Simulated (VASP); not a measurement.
# InSb (I-4m2) in VASP: a series of runs, part 2 of 2

VASP 6.6.1.

### 3 Single point, PBEsol (strained cell)

Input file INCAR:

```
ALGO     = Normal         # electronic algorithm
EDIFF    = 1E-6           # SCF threshold, eV
ENCUT    = 500            # plane-wave cutoff, eV
GGA      = PS             # functional
GGA_COMPAT= False        
ISIF     = 2              # what is computed and relaxed
ISMEAR   = 0              # smearing method
LASPH    = True           # aspherical terms in the spheres
LCHARG   = False          # write CHGCAR
LREAL    = False          # projectors in reciprocal space
LWAVE    = False          # write WAVECAR
NBANDS   = 16             # bands
NELM     = 120            # most SCF steps
PREC     = Accurate       # precision mode
SIGMA    = 0.1            # smearing width, eV
```

Input file KPOINTS:

```
k-points
0
Gamma
  10 10 10
```

Input file POSCAR:

```
InSb
1.0
    0.0000000000      3.2273852598      3.2860865877
    3.2273852598      0.0000000000      3.2860865877
    3.2273852598      3.2273852598      0.0000000000
In Sb
1 1
Direct
    0.0000000000      0.0000000000      0.0000000000
    0.2500000000      0.2500000000      0.2500000000
```

Potentials or basis: VASP PAW PBE potentials, release 64 (In_d, Sb).

Command:

```bash
cat potpaw_PBE.64/In_d/POTCAR potpaw_PBE.64/Sb/POTCAR > POTCAR
mpirun -np 1 vasp_std > vasp.out
```

OUTCAR:

```text
EDIFF = 1E-6
   ENCUT = 500
   GGA = PS
   ISIF = 2
   ISMEAR = 0
   LASPH = True
   LREAL = False
   NELM = 120
   PREC = Accurate

 ion  position               nearest neighbor table
   1  0.000  0.000  0.000-   2 2.81   2 2.81   2 2.81   2 2.81
   2  0.250  0.250  0.250-   1 2.81   1 2.81   1 2.81   1 2.81

  LATTYP: Found a body centered tetragonal cell.
 ALAT       =     4.5642120054
 C/A-ratio  =     1.4399359994

  Lattice vectors:

 A1 = (  -3.2273852598,   0.0000000000,   3.2860865877)
 A2 = (   3.2273852598,   0.0000000000,   3.2860865877)
 A3 = (   0.0000000000,   3.2273852598,  -3.2860865877)

Analysis of symmetry for initial positions (statically):
=====================================================================
 Subroutine PRICEL returns:
 Original cell was already a primitive cell.

 Routine SETGRP: Setting up the symmetry group for a
 body centered tetragonal supercell.

 Subroutine GETGRP returns: Found  8 space group operations
 (whereof  8 operations were pure point group operations)
 out of a pool of 16 trial point group operations.

The static configuration has the point symmetry D_2d.

Analysis of symmetry for dynamics (positions and initial velocities):
[... 162 lines left out ...]
 val. band max:        4.9212339199   @ k =   0.0000   0.0000   0.0000
 cond. band min:       5.3467065665   @ k =   0.5000   0.0000   0.0000
 fundamental gap:      0.4254726465
 Fermi energy:         4.9403944637

 k-point     1 :       0.0000    0.0000    0.0000
  band No.  band energies     occupation
      1      -9.6381      2.00000
      2      -9.6346      2.00000
      3      -9.6346      2.00000
      4      -9.5522      2.00000
      5      -9.5501      2.00000
      6      -5.8149      2.00000
[... 433 lines left out ...]
      3      -9.6013      2.00000
      4      -9.5625      2.00000
      5      -9.5462      2.00000
      6      -4.4790      2.00000
[... 8 lines left out ...]
     15      14.5387      0.00000
     16      14.7713      0.00000

 [... further k-points ...]

------------------------ aborting loop because EDIFF is reached ----------------------------------------

  FORCE on cell =-STRESS in cart. coord.  units (eV):
  Direction    XX          YY          ZZ          XY          YZ          ZX
  --------------------------------------------------------------------------------------
  -------------------------------------------------------------------------------------
  Total        0.3003809      0.3003809      0.0820675      0.0000000      0.0000000      0.0000000
  in kB        7.0302733      7.0302733      1.9207516      0.0000000      0.0000000      0.0000000
  external PRESSURE =       5.3270994 kB  Pullay stress =       0.0000000 kB

 VOLUME and BASIS-vectors are now :
 -----------------------------------------------------------------------------
  energy-cutoff  :      500.00
  volume of cell :       68.46
      direct lattice vectors                 reciprocal lattice vectors
     0.000000000  3.227385260  3.286086588    -0.154924175  0.154924175  0.152156672
     3.227385260  0.000000000  3.286086588     0.154924175 -0.154924175  0.152156672
     3.227385260  3.227385260  0.000000000     0.154924175  0.154924175 -0.152156672

 POSITION                                       TOTAL-FORCE (eV/Angst)
 -----------------------------------------------------------------------------------
      0.00000      0.00000      0.00000         0.000000      0.000000      0.000000
      1.61369      1.61369      1.64304        -0.000000     -0.000000     -0.000000
 -----------------------------------------------------------------------------------
    total drift:                                0.000000      0.000000     -0.000000

  FREE ENERGIE OF THE ION-ELECTRON SYSTEM (eV)
  ---------------------------------------------------
  free  energy   TOTEN  =        -7.6969104662 eV

  energy  without entropy=       -7.6967268961  energy(sigma->0) =       -7.69681868
```

OSZICAR:

```text
N       E                     dE             d eps       ncg     rms          rms(c)
DAV:   1     0.109693907464E+03    0.10969E+03   -0.77238E+03  3264   0.108E+03
DAV:   2    -0.849084112679E+00   -0.11054E+03   -0.10675E+03  3712   0.273E+02
DAV:   3    -0.764201565248E+01   -0.67929E+01   -0.67618E+01  4112   0.707E+01
DAV:   4    -0.783105074389E+01   -0.18904E+00   -0.18899E+00  4248   0.136E+01
DAV:   5    -0.784101193052E+01   -0.99612E-02   -0.99611E-02  4936   0.251E+00    0.401E+00
DAV:   6    -0.772031713100E+01    0.12069E+00   -0.17549E-01  4784   0.688E+00    0.228E+00
DAV:   7    -0.769728241006E+01    0.23035E-01   -0.67002E-02  4440   0.266E+00    0.606E-01
DAV:   8    -0.769650036148E+01    0.78205E-03   -0.76232E-03  4384   0.100E+00    0.261E-01
DAV:   9    -0.769691806161E+01   -0.41770E-03   -0.87079E-04  3928   0.252E-01    0.844E-02
DAV:  10    -0.769689051931E+01    0.27542E-04   -0.48737E-05  4272   0.482E-02    0.357E-02
DAV:  11    -0.769690983640E+01   -0.19317E-04   -0.34869E-05  3776   0.491E-02    0.230E-02
DAV:  12    -0.769691046619E+01   -0.62978E-06   -0.11115E-06  3328   0.840E-03
   1 F= -.76969105E+01 E0= -.76968187E+01  d E =-.183570E-03
```

Run time: 1.7 min. Hardware: 1 thread of Intel Xeon (Emerald Rapids), shared host; peak memory 0.27 GiB.

Results:

- Free energy: -7.6969 eV
- Pressure: 0.5 GPa
- Band gap on the k mesh: zero (filled and empty bands touch)

Caveat: the cell differs from its parent crystal (strained cell); semilocal functionals underestimate gaps, and a narrow one can read as zero; the PAW data sets were made with another functional, which shifts forces and pressure a little; spin-orbit coupling is left out, which moves the levels of the heavy elements.

### 4 Single point, PBEsol (strained cell)

Input file INCAR:

```
  PREC = Accurate
  ENCUT = 500
  EDIFF = 1E-6
  ISMEAR = 0
  SIGMA = 0.1
  LREAL = False
  LASPH = True
  NELM = 120
  ALGO = Normal
  ISIF = 2
  LWAVE = False
  LCHARG = False
  GGA = PS
  NBANDS = 16
  GGA_COMPAT = False
```

Input file KPOINTS:

```
Automatic mesh
0
Gamma
  10 10 10
```

Input file POSCAR:

```
InSb
1.0
    0.0000000000      3.2273852598      3.2945847098
    3.2273852598      0.0000000000      3.2945847098
    3.2273852598      3.2273852598      0.0000000000
In Sb
1 1
Direct
    0.0000000000      0.0000000000      0.0000000000
    0.2500000000      0.2500000000      0.2500000000
```

Command:

```bash
cat potpaw_PBE.64/In_d/POTCAR potpaw_PBE.64/Sb/POTCAR > POTCAR
mpirun -np 1 vasp_std > vasp.out
```

It took 97 s on 1 thread of Intel Xeon (Emerald Rapids), shared host; peak memory 0.27 GiB.

Results (log left out):

```
Free energy            : -7.6971 eV
Pressure               : 0.4 GPa
Band gap on the k mesh : zero (filled and empty bands touch)
```

Stress tensor (GPa, compression positive):
```
0.61 0.00 0.00
0.00 0.61 0.00
0.00 0.00 0.02
```

Levels at points of the mesh, in eV from the Fermi level:
| k point | band 6 | band 7 | band 8 | band 9 | band 10 | band 11 | band 12 | band 13 |
| --- | --- | --- | --- | --- | --- | --- | --- | --- |
| (0.00, 0.00, 0.00) | -10.74 | -0.37 | -0.12 | -0.02 | -0.02 | 2.87 | 2.87 | 2.91 |
| (0.50, 0.00, 0.00) | -9.39 | -5.67 | -1.12 | -0.98 | 0.40 | 3.68 | 3.77 | 5.91 |
| (0.50, 0.50, 0.00) | -8.83 | -6.02 | -2.23 | -2.23 | 1.29 | 1.32 | 8.00 | 8.00 |
| (0.50, 0.00, 0.50) | -8.77 | -5.93 | -2.34 | -2.33 | 1.17 | 1.19 | 7.96 | 8.04 |

Caveat: the cell differs from its parent crystal (strained cell); semilocal functionals underestimate gaps, and a narrow one can read as zero; the PAW data sets were made with another functional, which shifts forces and pressure a little; spin-orbit coupling is left out, which moves the levels of the heavy elements.

### 5 The runs side by side

| cell | gap on the mesh (eV) | pressure (GPa) |
| --- | --- | --- |
| a = 4.601, b = 4.601, c = 4.564 Å, angles 60.3, 60.3, 59.5°, 2 atoms | none | 0.6 |
| a = 4.606, b = 4.606, c = 4.564 Å, angles 60.3, 60.3, 59.4°, 2 atoms | none | 0.5 |
| a = 4.612, b = 4.612, c = 4.564 Å, angles 60.3, 60.3, 59.3°, 2 atoms | none | 0.4 |

Alike in all rows: task single point; level PBEsol; potentials or basis VASP PAW PBE potentials, release 64 (In_d, Sb); no spin polarisation; k mesh 10 × 10 × 10; cutoff (eV) 500; smearing gaussian 0.1 eV.

Caveats: semilocal functionals underestimate gaps, and a narrow one can read as zero; the PAW data sets were made with another functional, which shifts forces and pressure a little; spin-orbit coupling is left out, which moves the levels of the heavy elements.

Absolute energies hang on the potentials; compare differences alone.

The gap in the log of VASP goes by the Fermi energy; the results here count the filled bands.